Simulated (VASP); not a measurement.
# BiSbP2 (P-1) in VASP: relaxation of cell and atoms with PBE

Aim: the relaxation of cell and atoms of BiSbP2 with PBE.

Everything below comes from runs of VASP 6.6.1. Logs are shortened: lines on timing, memory, paths and dates and some standing lists are left out, and cuts for length are marked.

## 1. The cell of the first run

The typed cell holds 8 atoms: a = 3.214 Å, b = 6.444 Å, c = 11.635 Å, α = 104.01°, β = 96.96°, γ = 92.59°.

## 2. Relaxation of cell and atoms, PBE

INCAR reads:

```
SYSTEM = BiSbP2
PREC = Accurate
ENCUT = 600
EDIFF = 1E-6
ISMEAR = 0
SIGMA = 0.1
LREAL = .FALSE.
LASPH = .TRUE.
NELM = 80
ALGO = Normal
ISIF = 3
LWAVE = .FALSE.
LCHARG = .FALSE.
GGA = PE
IBRION = 2
NSW = 90
EDIFFG = -0.04
```

KPOINTS reads:

```
Automatic mesh
0
G
  6 4 2
  0 0 0
```

POSCAR reads:

```
BiSbP2
1.0
    3.2143211321      0.0000000000      0.0000000000
   -0.2912356288      6.4372099601      0.0000000000
   -1.4106701553     -2.8825929869     11.1831453958
Sb Bi P
2 2 4
Direct
    0.0133518360      0.2542123574      0.9994324464
    0.9866481640      0.7457876426      0.0005675536
    0.6904768896      0.7576467588      0.5089944007
    0.3095231104      0.2423532412      0.4910055993
    0.0979449495      0.8555534726      0.2336990646
    0.5898489390      0.6380883978      0.2638417147
    0.4101510610      0.3619116022      0.7361582853
    0.9020550505      0.1444465274      0.7663009354
```

Potentials or basis: VASP PAW PBE potentials, release 64 (Sb, Bi_d, P).

The run is started by

```sh
> cat potpaw_PBE.64/Sb/POTCAR potpaw_PBE.64/Bi_d/POTCAR potpaw_PBE.64/P/POTCAR > POTCAR
> mpirun -np 1 vasp_std > vasp.out
```

OUTCAR:

```text
SYSTEM = BiSbP2
   PREC = Accurate
   ENCUT = 600
   EDIFF = 1E-6
   ISMEAR = 0
   LREAL = .FALSE.
   LASPH = .TRUE.
   NELM = 80
   ISIF = 3
   GGA = PE
   IBRION = 2
   NSW = 90
   EDIFFG = -0.04

 ion  position               nearest neighbor table
   1  0.013  0.254  0.999-   8 2.61   2 3.17   2 3.28
   2  0.987  0.746  0.001-   5 2.61   1 3.17   1 3.28
   3  0.690  0.758  0.509-   6 2.74   8 3.37   4 3.44   4 3.45   4 3.69   4 3.92
   4  0.310  0.242  0.491-   7 2.74   5 3.37   3 3.44   3 3.45   3 3.69   3 3.92
   5  0.098  0.856  0.234-   6 2.21   6 2.22   2 2.61   4 3.37
   6  0.590  0.638  0.264-   5 2.21   5 2.22   3 2.74
   7  0.410  0.362  0.736-   8 2.21   8 2.22   4 2.74
   8  0.902  0.144  0.766-   7 2.21   7 2.22   1 2.61   3 3.37

  LATTYP: Found a triclinic cell.
 ALAT       =     7.0698020432
 B/A-ratio  =     2.3194448690
 C/A-ratio  =     2.2120605695
 COS(alpha) =     0.0059997794
 COS(beta)  =     0.6990090018
 COS(gamma) =     0.7078123630

  Lattice vectors:

 A1 = (  -2.9230855033,  -6.4372099601,   0.0000000000)
 A2 = (  -7.5480767907,  -9.3198029470,  11.1831453958)
 A3 = (  -4.4355008513,  -9.9918269333, -11.1831453958)

Analysis of symmetry for initial positions (statically):
=====================================================================
 Subroutine PRICEL returns:
 Original cell was already a primitive cell.

 Routine SETGRP: Setting up the symmetry group for a
 triclinic supercell.

 Subroutine GETGRP returns: Found  2 space group operations
 (whereof  2 operations were pure point group operations)
 out of a pool of  2 trial point group operations.

The static configuration has the point symmetry S_2 .

Analysis of symmetry for dynamics (positions and initial velocities):
=====================================================================
 Subroutine PRICEL returns:
 Original cell was already a primitive cell.

 Routine SETGRP: Setting up the symmetry group for a
 triclinic supercell.

 Subroutine GETGRP returns: Found  2 space group operations
 (whereof  2 operations were pure point group operations)
 out of a pool of  2 trial point group operations.

The dynamic configuration has the point symmetry S_2 .

 Subroutine INISYM returns: Found  2 space group operations
 (whereof  2 operations are pure point group operations),
 and found     1 'primitive' translations

----------------------------------------------------------------------------------------

                                     Primitive cell

  volume of cell :     231.3934

  direct lattice vectors                    reciprocal lattice vectors
     3.214321132  0.000000000  0.000000000     0.311107683  0.014075297  0.042871988
    -0.291235629  6.437209960  0.000000000     0.000000000  0.155346805  0.040042546
    -1.410670155 -2.882592987 11.183145396     0.000000000  0.000000000  0.089420281

  length of vectors
     3.214321132  6.443794710 11.634520770     0.314363025  0.160424547  0.089420281

  position of ions in fractional coordinates (direct lattice)
     0.013351836  0.254212357  0.999432446
     0.986648164  0.745787643  0.000567554
     0.690476890  0.757646759  0.508994401
     0.309523110  0.242353241  0.491005599
     0.097944949  0.855553473  0.233699065
     0.589848939  0.638088398  0.263841715
     0.410151061  0.361911602  0.736158285
     0.902055051  0.144446527  0.766300935

  ion indices of the primitive-cell ions
   primitive index   ion index
                 1           1
                 2           2
                 3           3
                 4           4
                 5           5
                 6           6
                 7           7
                 8           8

----------------------------------------------------------------------------------------

 KPOINTS: Automatic mesh

Automatic generation of k-mesh.
 Grid dimensions read from file:
 generate k-points for:    6    4    2

 Generating k-lattice:

  Cartesian coordinates                     Fractional coordinates (reciprocal lattice)
     0.051851281  0.002345883  0.007145331     0.166666667 -0.000000000  0.000000000
     0.000000000  0.038836701  0.010010636     0.000000000  0.250000000  0.000000000
     0.000000000  0.000000000  0.044710140     0.000000000  0.000000000  0.500000000

  Length of vectors
     0.052393838  0.040106137  0.044710140

  Shift w.r.t. Gamma in fractional coordinates (k-lattice)
     0.000000000  0.000000000  0.000000000

 Subroutine IBZKPT returns following result:
 ===========================================

 Found     28 irreducible k-points:

 Following reciprocal coordinates:
            Coordinates               Weight
  0.000000  0.000000  0.000000      1.000000
  0.166667 -0.000000  0.000000      2.000000
  0.333333 -0.000000  0.000000      2.000000
  0.500000 -0.000000  0.000000      1.000000
  0.000000  0.250000 -0.000000      2.000000
  0.166667  0.250000 -0.000000      2.000000
[... 16 lines left out ...]
 -0.333333  0.250000  0.500000      2.000000
 -0.166667  0.250000  0.500000      2.000000
 [... further k-points ...]
   k-points           NKPTS =     28   k-points in BZ     NKDIM =     28   number of bands    NBANDS=     36
   number of dos      NEDOS =    301   number of ions     NIONS =      8
   total plane-waves  NPLWV = 145152
   dimension x,y,z NGX =    28 NGY =   54 NGZ =   96
   dimension x,y,z NGXF=    56 NGYF=  108 NGZF=  192
   ions per type =               2   2   4
   NGX,Y,Z   is equivalent  to a cutoff of  14.48, 13.93, 13.72 a.u.
   NGXF,Y,Z  is equivalent  to a cutoff of  28.96, 27.86, 27.43 a.u.
 SYSTEM =  BiSbP2
   PREC   = accura    normal or accurate (medium, high low for compatibility)
   ISTART =      0    job   : 0-new  1-cont  2-samecut
   ICHARG =      2    charge: 1-file 2-atom 10-const
   ISPIN  =      1    spin polarized calculation?
   LNONCOLLINEAR =      F non collinear calculations
   LSORBIT =      F    spin-orbit coupling
   LASPH  =      T    aspherical Exc in radial PAW
   ENCUT  =  600.0 eV  44.10 Ry    6.64 a.u.   6.42 12.87 23.24*2*pi/ulx,y,z
   NELM   =     80;   NELMIN=  2; NELMDL= -5     # of ELM steps
   EDIFF  = 0.1E-05   stopping-criterion for ELM
   LREAL  =      F    real-space projection
   EDIFFG = -.4E-01   stopping-criterion for IOM
   NSW    =     90    number of steps for IOM
   IBRION =      2    ionic relax: 0-MD 1-quasi-New 2-CG
   NFREE  =      1    steps in history (QN), initial steepest desc. (CG)
   ISIF   =      3    stress and relaxation
   ISYM   =      2    0-nonsym 1-usesym 2-fastsym
   POTIM  = 0.5000    time-step for ionic-motion
   TEBEG  =    0.0;   TEEND  =   0.0 temperature during run
   PSTRESS=    0.0 pullay stress
   NELECT =      60.0000    total number of electrons
   NUPDOWN=      -1.0000    fix difference up-down
   EMIN   =  10.00;   EMAX   =-10.00  energy-range for DOS
   EFERMI =   0.00;   METHOD = LEGACY
   ISMEAR =     0;   SIGMA  =   0.10  broadening in eV -4-tet -1-fermi 0-gaus
   EFERMI_NEDOS =   21; number of points for ismear=-14 and -15
   IALGO  =     38    algorithm
   IMIX   =      4    mixing-type and parameters
     AMIX     =   0.40;   BMIX     =  1.00
     AMIX_MAG =   1.60;   BMIX_MAG =  1.00
  volume/ion in A,a.u.               =      28.92       195.19
  Fermi-wavevector in a.u.,A,eV,Ry     =   1.043939  1.972758 14.827735  1.089808
  Thomas-Fermi vector in A             =   2.178670
   LORBIT       =      0    0 simple, 1 ext, 2 COOP (PROOUT), +10 PAW based schemes
   GGA     = PE    functional components
   LHFCALC =     F    Hartree Fock is set to
   AEXX    =    0.0000 exact exchange contribution
   IVDW    =     0    specifies the selected vdW correction
   LEPSILON=     F    determine dielectric tensor
   LRPA    =     F    only Hartree local field effects (RPA)
 conjugate gradient relaxation of ions
 non-spin polarized calculation
 Gauss-broadening in eV      SIGMA  =   0.10
  energy-cutoff  :      600.00
  volume of cell :      231.39
 maximum number of plane-waves:      7774
 NGX is ok and might be reduce to    28
   NGX = 13   NGY = 25   NGZ = 47

--------------------------------------- Ionic step        1  -------------------------------------------

 number of electron      59.9999997 magnetization

 Free energy of the ion-electron system (eV)
  ---------------------------------------------------
  ext. energy  EPLUGINS =         0.00000000
  ---------------------------------------------------
  free energy    TOTEN  =       -37.14365056 eV

  energy without entropy =      -37.13875071  energy(sigma->0) =      -37.14120063

------------------------ aborting loop because EDIFF is reached ----------------------------------------

  FORCE on cell =-STRESS in cart. coord.  units (eV):
  Direction    XX          YY          ZZ          XY          YZ          ZX
  --------------------------------------------------------------------------------------
  -------------------------------------------------------------------------------------
  Total        0.0975691     -0.2961454      0.0162332      0.0599067      0.0498535      0.3254341
  in kB        0.6755728     -2.0505233      0.1123996      0.4147966      0.3451875      2.2533192
  external PRESSURE =      -0.4208503 kB  Pullay stress =       0.0000000 kB
[... 107 lines left out ...]
  FREE ENERGIE OF THE ION-ELECTRON SYSTEM (eV)
  ---------------------------------------------------
  free  energy   TOTEN  =       -37.1519033344 eV

  energy  without entropy=      -37.1470295284  energy(sigma->0) =      -37.14946643

[... ionic steps 4 to 21 ...]

--------------------------------------- Ionic step       22  -------------------------------------------

 number of electron      59.9999999 magnetization

------------------------ aborting loop because EDIFF is reached ----------------------------------------
[... 79 lines left out ...]
--------------------------------------- Ionic step       24  -------------------------------------------

 number of electron      59.9999998 magnetization

 Free energy of the ion-electron system (eV)
  ---------------------------------------------------
  ext. energy  EPLUGINS =         0.00000000
  ---------------------------------------------------
  free energy    TOTEN  =       -37.21829052 eV

  energy without entropy =      -37.21413095  energy(sigma->0) =      -37.21621074

 E-fermi :   5.3310     XC(G=0):  -8.8925

 val. band max:        5.3122274829   @ k =   0.5000   0.5000   0.5000
 cond. band min:       5.3543240972   @ k =   0.5000   0.5000   0.0000
 fundamental gap:      0.0420966142
 Fermi energy:         5.3309864438

 k-point     1 :       0.0000    0.0000    0.0000
  band No.  band energies     occupation
      1     -17.9045      2.00000
      2     -17.8759      2.00000
      3     -17.7863      2.00000
      4     -17.7317      2.00000
      5     -17.6642      2.00000
      6     -17.6619      2.00000
[... 925 lines left out ...]
     35       7.3134      0.00000
     36       7.4628      0.00000

 [... further k-points ...]

------------------------ aborting loop because EDIFF is reached ----------------------------------------

  FORCE on cell =-STRESS in cart. coord.  units (eV):
  Direction    XX          YY          ZZ          XY          YZ          ZX
  --------------------------------------------------------------------------------------
  -------------------------------------------------------------------------------------
  Total       -0.0838418     -0.0387135      0.1075306     -0.1170812     -0.0203070      0.0077528
  in kB       -0.5685744     -0.2625362      0.7292205     -0.7939880     -0.1377122      0.0525755
  external PRESSURE =      -0.0339634 kB  Pullay stress =       0.0000000 kB
[... 23 lines left out ...]
  FREE ENERGIE OF THE ION-ELECTRON SYSTEM (eV)
  ---------------------------------------------------
  free  energy   TOTEN  =       -37.2182905250 eV

  energy  without entropy=      -37.2141309474  energy(sigma->0) =      -37.21621074

 reached required accuracy - stopping structural energy minimisation
```

Run time: 40 min. Hardware: 1 thread of Intel Xeon 6975P-C (Granite Rapids), shared host; peak memory 0.61 GiB.

Results:

```
Free energy                           : -37.2183 eV
Relaxed volume                        : 29.53 Å³/atom
Relaxed cell                          : a = 3.219 Å, b = 6.549 Å, c = 11.583 Å, α = 104.31°, β = 93.04°, γ = 90.30°
Space group after relaxing (to 0.1 Å) : P-1 (No. 2)
Energy gained by relaxing             : 9.3 meV/atom
Ionic steps                           : 24
Pressure after relaxing               : 0.0 GPa
Largest force after relaxing          : 0.033 eV/Å
Band gap on the k mesh                : zero (bands 30 and 31 overlap by 3.28 eV)
```

Forces on the atoms (eV/Å):
```
Sb   0.019 -0.003  0.022
Sb  -0.019  0.003 -0.022
Bi  -0.005 -0.001 -0.006
Bi   0.005  0.001  0.006
P   -0.018 -0.025  0.012
P    0.002  0.009 -0.008
P   -0.002 -0.009  0.008
P    0.018  0.025 -0.012
```

Stress tensor (GPa, compression positive):
```
-0.06 -0.08  0.01
-0.08 -0.03 -0.01
 0.01 -0.01  0.07
```

Step by step:
```tsv
step	energy change (eV)	largest force (eV/Å)	pressure (GPa)	volume (Å³)
1	0.0000	0.2137	-0.04	231.39
2	-0.0058	0.1972	0.09	231.14
3	-0.0083	0.1954	0.24	230.85
4	-0.0111	0.1773	0.20	231.01
5	-0.0184	0.1587	0.05	231.50
6	-0.0266	0.1550	-0.22	232.48
7	-0.0275	0.1658	-0.34	232.92
8	-0.0338	0.1607	-0.18	232.36
9	-0.0396	0.1605	0.18	231.28
10	-0.0398	0.1620	0.25	231.04
11	-0.0457	0.1281	0.20	231.60
12	-0.0550	0.1058	0.02	233.14
13	-0.0557	0.1321	-0.04	233.73
14	-0.0606	0.0762	0.03	234.07
15	-0.0615	0.0907	0.07	234.27
16	-0.0660	0.0699	-0.02	235.16
17	-0.0663	0.0769	-0.04	235.44
18	-0.0693	0.0702	0.00	235.61
19	-0.0712	0.0848	0.06	235.84
20	-0.0731	0.0704	-0.16	236.71
21	-0.0731	0.0606	-0.14	236.60
22	-0.0742	0.0480	0.07	235.99
23	-0.0742	0.0401	0.03	236.11
24	-0.0746	0.0328	0.00	236.26
```

Final structure:
```yaml
crystal:
  lattice:
    - [3.21592, 0.06371, 0.13113]
    - [-0.16431, 6.54714, 0.01482]
    - [-1.01312, -2.91385, 11.16449]
  atoms:
    - { symbol: Sb, position: [0.98532, 0.27035, 0.00073] }
    - { symbol: Sb, position: [0.01468, 0.72965, 0.99927] }
    - { symbol: Bi, position: [0.61110, 0.75400, 0.50610] }
    - { symbol: Bi, position: [0.38890, 0.24600, 0.49390] }
    - { symbol: P, position: [0.06449, 0.84796, 0.23136] }
    - { symbol: P, position: [0.56757, 0.63605, 0.26321] }
    - { symbol: P, position: [0.43243, 0.36395, 0.73679] }
    - { symbol: P, position: [0.93551, 0.15204, 0.76864] }
```

Levels at points of the mesh, in eV from the Fermi level:
| k point | band 28 | band 29 | band 30 | band 31 | band 32 | band 33 |
| --- | --- | --- | --- | --- | --- | --- |
| (0.00, 0.00, 0.00) | -0.56 | 0.92 | 1.38 | 1.52 | 1.99 | 2.05 |
| (0.50, 0.00, 0.00) | -2.33 | -2.14 | -2.01 | -1.57 | -1.29 | 1.35 |
| (0.00, 0.50, 0.00) | -1.45 | -0.59 | -0.07 | 1.12 | 1.35 | 1.95 |
| (0.50, 0.50, 0.00) | -2.12 | -1.79 | -1.76 | 0.02 | 0.67 | 0.94 |
| (0.00, 0.00, 0.50) | -1.58 | 1.26 | 1.48 | 2.01 | 2.05 | 2.73 |
| (0.50, 0.00, 0.50) | -2.26 | -2.14 | -2.06 | -1.80 | -1.28 | 1.66 |
| (0.00, 0.50, 0.50) | -1.16 | -1.02 | 0.27 | 0.67 | 0.97 | 1.45 |
| (0.50, 0.50, 0.50) | -2.57 | -1.46 | -1.44 | -0.02 | 0.73 | 0.84 |

Caveat: spin-orbit coupling is left out, which moves the levels of the heavy elements.

The gap in the log of VASP goes by the Fermi energy; the results here count the filled bands.